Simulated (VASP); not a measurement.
# AlO2 (Fm-3m) in VASP: single point with PBE

Aim: the single point of AlO2 with PBE.

Program: VASP 6.6.1. These are calculated values, not measurements. Logs are shortened: lines on timing, memory, paths and dates and some standing lists are left out, and cuts for length are marked.

### Step 1. The cell of the first run

Symmetry: Fm-3m, No. 225, cubic system. Conventional cell: a = 5.018 Å, b = 5.018 Å, c = 5.018 Å, α = 90.00°, β = 90.00°, γ = 90.00°. Al (site symmetry m-3m) has 8 O at 2.17 Å within 2.9 Å. O (site symmetry -43m) has 4 Al at 2.17 Å and 6 O at 2.51 Å within 2.9 Å.

### Step 2. Single point, PBE

Contents of POSCAR:

```
AlO2
1.0
    0.0000000000      2.5090240000      2.5090240000
    2.5090240000      0.0000000000      2.5090240000
    2.5090240000      2.5090240000      0.0000000000
Al O
1 2
Direct
    0.0000000000      0.0000000000      0.0000000000
    0.2500000000      0.2500000000      0.2500000000
    0.7500000000      0.7500000000      0.7500000000
```

Contents of INCAR.step1:

```
SYSTEM = AlO2
PREC = Accurate
ENCUT = 520
EDIFF = 1E-6
ISMEAR = 0
SIGMA = 0.2593
LREAL = .False.
LASPH = .True.
NELM = 120
ALGO = Normal
ISIF = 2
LWAVE = .False.
LCHARG = .True.
GGA = PE
NBANDS = 14
GGA_COMPAT = .False.
NEDOS = 2001
LORBIT = 11
```

Contents of KPOINTS.step1:

```
Automatic mesh
0
Gamma
  12 12 12
  0 0 0
```

Contents of INCAR.step2:

```
SYSTEM = AlO2
PREC = Accurate
ENCUT = 520
EDIFF = 1E-6
ISMEAR = -5
SIGMA = 0.2593
LREAL = .False.
LASPH = .True.
NELM = 120
ALGO = Normal
ISIF = 2
LWAVE = .False.
LCHARG = .False.
GGA = PE
LORBIT = 11
NEDOS = 2001
ICHARG = 11
GGA_COMPAT = .False.
```

Contents of KPOINTS.step2:

```
Automatic mesh
0
Gamma
  18 18 18
  0 0 0
```

Potentials or basis: VASP PAW PBE potentials, release 64 (Al, O).

Started as:

```bash
$ cat potpaw_PBE.64/Al/POTCAR potpaw_PBE.64/O/POTCAR > POTCAR
$ cp INCAR.step1 INCAR
$ cp KPOINTS.step1 KPOINTS
$ mpirun -np 1 vasp_std > vasp.out
$ cp INCAR.step2 INCAR
$ cp KPOINTS.step2 KPOINTS
$ mpirun -np 1 vasp_std > vasp.out
```

OUTCAR:

```text
SYSTEM = AlO2
   PREC = Accurate
   ENCUT = 520
   EDIFF = 1E-6
   ISMEAR = -5
   LREAL = .False.
   LASPH = .True.
   NELM = 120
   ISIF = 2
   GGA = PE
   LORBIT = 11
   ICHARG = 11

 ion  position               nearest neighbor table
   1  0.000  0.000  0.000-   3 2.17   3 2.17   3 2.17   2 2.17   3 2.17   2 2.17   2 2.17   2 2.17

   2  0.250  0.250  0.250-   1 2.17   1 2.17   1 2.17   1 2.17
   3  0.750  0.750  0.750-   1 2.17   1 2.17   1 2.17   1 2.17

  LATTYP: Found a face centered cubic cell.
 ALAT       =     5.0180480000

  Lattice vectors:

 A1 = (   0.0000000000,   2.5090240000,   2.5090240000)
 A2 = (   2.5090240000,   0.0000000000,   2.5090240000)
 A3 = (   2.5090240000,   2.5090240000,   0.0000000000)

Analysis of symmetry for initial positions (statically):
=====================================================================
 Subroutine PRICEL returns:
 Original cell was already a primitive cell.

 Routine SETGRP: Setting up the symmetry group for a
 face centered cubic supercell.

 Subroutine GETGRP returns: Found 48 space group operations
 (whereof 48 operations were pure point group operations)
 out of a pool of 48 trial point group operations.

The static configuration has the point symmetry O_h .

Analysis of symmetry for dynamics (positions and initial velocities):
=====================================================================
 Subroutine PRICEL returns:
 Original cell was already a primitive cell.

 Routine SETGRP: Setting up the symmetry group for a
 face centered cubic supercell.

 Subroutine GETGRP returns: Found 48 space group operations
 (whereof 48 operations were pure point group operations)
 out of a pool of 48 trial point group operations.

The dynamic configuration has the point symmetry O_h .

 Subroutine INISYM returns: Found 48 space group operations
 (whereof 48 operations are pure point group operations),
 and found     1 'primitive' translations

----------------------------------------------------------------------------------------

                                     Primitive cell

  volume of cell :      31.5896

  direct lattice vectors                    reciprocal lattice vectors
     0.000000000  2.509024000  2.509024000    -0.199280676  0.199280676  0.199280676
     2.509024000  0.000000000  2.509024000     0.199280676 -0.199280676  0.199280676
     2.509024000  2.509024000  0.000000000     0.199280676  0.199280676 -0.199280676

  length of vectors
     3.548295769  3.548295769  3.548295769     0.345164257  0.345164257  0.345164257

  position of ions in fractional coordinates (direct lattice)
     0.000000000  0.000000000  0.000000000
     0.250000000  0.250000000  0.250000000
     0.750000000  0.750000000  0.750000000

  ion indices of the primitive-cell ions
   primitive index   ion index
                 1           1
                 2           2
                 3           3

----------------------------------------------------------------------------------------

 KPOINTS: Automatic mesh

Automatic generation of k-mesh.
 Grid dimensions read from file:
 generate k-points for:   18   18   18

 Generating k-lattice:

  Cartesian coordinates                     Fractional coordinates (reciprocal lattice)
    -0.011071149  0.011071149  0.011071149     0.055555556  0.000000000  0.000000000
     0.011071149 -0.011071149  0.011071149     0.000000000  0.055555556  0.000000000
     0.011071149  0.011071149 -0.011071149     0.000000000  0.000000000  0.055555556

  Length of vectors
     0.019175792  0.019175792  0.019175792

  Shift w.r.t. Gamma in fractional coordinates (k-lattice)
     0.000000000  0.000000000  0.000000000

 TETIRR: Found    806 inequivalent tetrahedra from    34992

 Subroutine IBZKPT returns following result:
 ===========================================

 Found    195 irreducible k-points:

 Following reciprocal coordinates:
            Coordinates               Weight
  0.000000  0.000000  0.000000      1.000000
  0.055556  0.000000  0.000000      8.000000
  0.111111  0.000000  0.000000      8.000000
  0.166667  0.000000  0.000000      8.000000
  0.222222  0.000000  0.000000      8.000000
  0.277778  0.000000  0.000000      8.000000
[... 16 lines left out ...]
 -0.277778  0.055556  0.000000     24.000000
 -0.222222  0.055556  0.000000     24.000000
 [... further k-points ...]
   k-points           NKPTS =    195   k-points in BZ     NKDIM =    195   number of bands    NBANDS=     11
   number of dos      NEDOS =   2001   number of ions     NIONS =      3
   total plane-waves  NPLWV =  21952
   dimension x,y,z NGX =    28 NGY =   28 NGZ =   28
   dimension x,y,z NGXF=    56 NGYF=   56 NGZF=   56
   ions per type =               1   2
   NGX,Y,Z   is equivalent  to a cutoff of  13.12, 13.12, 13.12 a.u.
   NGXF,Y,Z  is equivalent  to a cutoff of  26.24, 26.24, 26.24 a.u.
 SYSTEM =  AlO2
   PREC   = accura    normal or accurate (medium, high low for compatibility)
   ISTART =      0    job   : 0-new  1-cont  2-samecut
   ICHARG =     11    charge: 1-file 2-atom 10-const
   ISPIN  =      1    spin polarized calculation?
   LNONCOLLINEAR =      F non collinear calculations
   LSORBIT =      F    spin-orbit coupling
   LASPH  =      T    aspherical Exc in radial PAW
   ENCUT  =  520.0 eV  38.22 Ry    6.18 a.u.   6.60  6.60  6.60*2*pi/ulx,y,z
   NELM   =    120;   NELMIN=  2; NELMDL=  0     # of ELM steps
   EDIFF  = 0.1E-05   stopping-criterion for ELM
   LREAL  =      F    real-space projection
   EDIFFG = 0.1E-04   stopping-criterion for IOM
   NSW    =      0    number of steps for IOM
   IBRION =     -1    ionic relax: 0-MD 1-quasi-New 2-CG
   NFREE  =      0    steps in history (QN), initial steepest desc. (CG)
   ISIF   =      2    stress and relaxation
   ISYM   =      2    0-nonsym 1-usesym 2-fastsym
   POTIM  = 0.5000    time-step for ionic-motion
   TEBEG  =    0.0;   TEEND  =   0.0 temperature during run
   PSTRESS=    0.0 pullay stress
   NELECT =      15.0000    total number of electrons
   NUPDOWN=      -1.0000    fix difference up-down
   EMIN   =  10.00;   EMAX   =-10.00  energy-range for DOS
   EFERMI =   0.00;   METHOD = LEGACY
   ISMEAR =    -5;   SIGMA  =   0.26  broadening in eV -4-tet -1-fermi 0-gaus
   EFERMI_NEDOS =   21; number of points for ismear=-14 and -15
   IALGO  =     38    algorithm
   IMIX   =      4    mixing-type and parameters
     AMIX     =   0.40;   BMIX     =  1.00
     AMIX_MAG =   1.60;   BMIX_MAG =  1.00
  volume/ion in A,a.u.               =      10.53        71.06
  Fermi-wavevector in a.u.,A,eV,Ry     =   1.277195  2.413548 22.194181  1.631226
  Thomas-Fermi vector in A             =   2.409808
   LORBIT       =     11    0 simple, 1 ext, 2 COOP (PROOUT), +10 PAW based schemes
   GGA     = PE    functional components
   LHFCALC =     F    Hartree Fock is set to
   AEXX    =    0.0000 exact exchange contribution
   IVDW    =     0    specifies the selected vdW correction
   LEPSILON=     F    determine dielectric tensor
   LRPA    =     F    only Hartree local field effects (RPA)
 non-spin polarized calculation
 Fermi weights with tetrahedron method with Bloechl corrections
  energy-cutoff  :      520.00
  volume of cell :       31.59
 maximum number of plane-waves:       881

 number of electron      14.9999998 magnetization

 Free energy of the ion-electron system (eV)
  ---------------------------------------------------
  ext. energy  EPLUGINS =         0.00000000
  ---------------------------------------------------
  free energy    TOTEN  =       -18.58737700 eV

  energy without entropy =      -18.58737700  energy(sigma->0) =      -18.58737700

 E-fermi :   3.9364     XC(G=0): -10.6422

 val. band max:        3.9628510283   @ k =   0.3889   0.3889   0.0000
 cond. band min:       3.9192924339   @ k =  -0.4444   0.4444   0.0000
 fundamental gap:     -0.0435585944
 Fermi energy:         3.9363972695

 k-point     1 :       0.0000    0.0000    0.0000
  band No.  band energies     occupation
      1     -14.6730      2.00000
      2     -11.1769      2.00000
      3       0.9157      2.00000
      4       0.9157      2.00000
      5       0.9157      2.00000
      6       3.4202      2.00000
      7       3.4202      2.00000
      8       3.4202      2.00000
      9       7.4267      0.00000
     10      13.0611      0.00000
     11      13.0611      0.00000

 k-point     2 :       0.0556    0.0000    0.0000
  band No.  band energies     occupation
      1     -14.6465      2.00000
      2     -11.2026      2.00000
      3       0.9003      2.00000
      4       0.9224      2.00000
      5       0.9224      2.00000
      6       3.2890      2.00000
      7       3.3847      2.00000
      8       3.3847      2.00000
      9       7.5982      0.00000
     10      13.0234      0.00000
     11      13.1226      0.00000

 k-point     3 :       0.1111    0.0000    0.0000
  band No.  band energies     occupation
      1     -14.5676      2.00000
      2     -11.2789      2.00000
      3       0.8540      2.00000
      4       0.9433      2.00000
      5       0.9433      2.00000
      6       2.9589      2.00000
      7       3.2817      2.00000
      8       3.2817      2.00000
      9       8.0470      0.00000
     10      12.9312      0.00000
     11      13.3042      0.00000
[... 267 lines left out ...]
 k-point    23 :      -0.2778    0.0556    0.0000
  band No.  band energies     occupation
      1     -13.9474      2.00000
      2     -11.8750      2.00000
      3       0.3165      2.00000
      4       1.0720      2.00000
      5       1.4048      2.00000
      6       1.5138      2.00000
      7       2.3249      2.00000
      8       3.0149      2.00000
      9      10.1530      0.00000
     10      12.9467      0.00000
     11      14.5043      0.00000

 k-point    24 :      -0.2222    0.0556    0.0000
  band No.  band energies     occupation
      1     -14.1748      2.00000
      2     -11.6550      2.00000
      3       0.4556      2.00000
      4       1.0230      2.00000
      5       1.2818      2.00000
      6       1.8346      2.00000
      7       2.5932      2.00000
      8       3.2054      2.00000
      9       9.5627      0.00000
     10      12.7980      0.00000
     11      14.0394      0.00000

 [... further k-points ...]
[... 5 lines left out ...]
  --------------------------------------------------------------------------------------
  -------------------------------------------------------------------------------------
  Total       -5.2726359     -5.2726359     -5.2726359     -0.0000000     -0.0000000     -0.0000000
  in kB     -267.4200224   -267.4200224   -267.4200224     -0.0000000     -0.0000000     -0.0000000
  external PRESSURE =    -267.4200224 kB  Pullay stress =       0.0000000 kB

 VOLUME and BASIS-vectors are now :
 -----------------------------------------------------------------------------
  energy-cutoff  :      520.00
  volume of cell :       31.59
      direct lattice vectors                 reciprocal lattice vectors
     0.000000000  2.509024000  2.509024000    -0.199280676  0.199280676  0.199280676
     2.509024000  0.000000000  2.509024000     0.199280676 -0.199280676  0.199280676
     2.509024000  2.509024000  0.000000000     0.199280676  0.199280676 -0.199280676

 POSITION                                       TOTAL-FORCE (eV/Angst)
 -----------------------------------------------------------------------------------
      0.00000      0.00000      0.00000        -0.000000      0.000000     -0.000000
      1.25451      1.25451      1.25451         0.000000      0.000000      0.000000
      3.76354      3.76354      3.76354        -0.000000     -0.000000     -0.000000
 -----------------------------------------------------------------------------------
    total drift:                                0.000000     -0.000000      0.000000

  FREE ENERGIE OF THE ION-ELECTRON SYSTEM (eV)
  ---------------------------------------------------
  free  energy   TOTEN  =       -18.5873770028 eV

  energy  without entropy=      -18.5873770028  energy(sigma->0) =      -18.58737700

 total charge

# of ion       s       p       d       tot
------------------------------------------
    1        0.266   0.259   0.000   0.524
    2        1.584   3.329   0.000   4.913
    3        1.584   3.329   0.000   4.913
--------------------------------------------------
tot          3.434   6.918   0.000  10.351
```

Run time: 52 s. Hardware: 1 thread of Intel Xeon 8481C, shared host; peak memory 0.19 GiB.

What came out:

```
Valence electrons inside the program's atomic spheres : Al 0.52; O 4.91
```

Levels at points of the mesh, in eV from the Fermi level:
| k point | band 5 | band 6 | band 7 | band 8 | band 9 | band 10 | band 11 |
| --- | --- | --- | --- | --- | --- | --- | --- |
| (0.00, 0.00, 0.00) | -3.02 | -0.52 | -0.52 | -0.52 | 3.49 | 9.12 | 9.12 |
| (0.50, 0.00, 0.00) | -2.35 | -2.35 | -2.07 | -2.07 | 7.27 | 9.73 | 11.97 |
| (0.50, 0.50, 0.00) | -4.37 | 0.10 | 0.10 | 0.65 | 5.68 | 9.13 | 11.05 |

Caveat: so wide a smearing shifts energies and pressures; an odd number of electrons without spin polarisation forces a metal; a magnetic or distorted state may lie lower.
